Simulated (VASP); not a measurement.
Input of a VASP 6.6.1 run:

File INCAR:

```
SYSTEM = La2O3
ALGO = Normal
EDIFF = 1E-6
ENCUT = 600
GGA = PE
GGA_COMPAT = .False.
ISIF = 2
ISMEAR = 0
LASPH = .True.
LCHARG = .False.
LMAXMIX = 6
LREAL = .False.
LWAVE = .False.
NBANDS = 28
NELM = 200
PREC = Accurate
SIGMA = 0.02
```

Contents of KPOINTS:

```
k-points
0
Gamma
  9 9 4
  0 0 0
```

Contents of POSCAR:

```
La2O3
1.0
    3.9405909709      0.0000000000      0.0000000000
   -1.9702954855      3.4126518867      0.0000000000
    0.0000000000      0.0000000000      6.1876273059
La O
2 3
Direct
    0.3333333333      0.6666666667      0.2473650977
    0.6666666667      0.3333333333      0.7526349023
    0.0000000000      0.0000000000      0.0000000000
    0.3333333333      0.6666666667      0.6453149581
    0.6666666667      0.3333333333      0.3546850419
```

Potentials or basis: VASP PAW PBE potentials, release 64 (La, O).

The run is started by

```sh
$ cat potpaw_PBE.64/La/POTCAR potpaw_PBE.64/O/POTCAR > POTCAR
$ mpirun -np 1 vasp_std > vasp.out
```

Q: Predict the pressure.

A: -0.4 GPa.

Q: Estimate the band gap on the k mesh.

A: 3.88 eV (least direct gap 3.98 eV).

Forces in eV/Å, atoms in the order of the input:
```
La   0.000  0.000  0.016
La   0.000  0.000 -0.016
O    0.000  0.000  0.000
O    0.000  0.000  0.005
O    0.000  0.000 -0.005
```

Caveat: spin-orbit coupling is left out, which moves the levels of the heavy elements. A k mesh can miss the band edges.

Timing: the PBE single point behind this (5 atoms in its input) took 2.8 min of wall time on one MPI rank of Intel Xeon 8481C. The host was shared, so the time is rough.
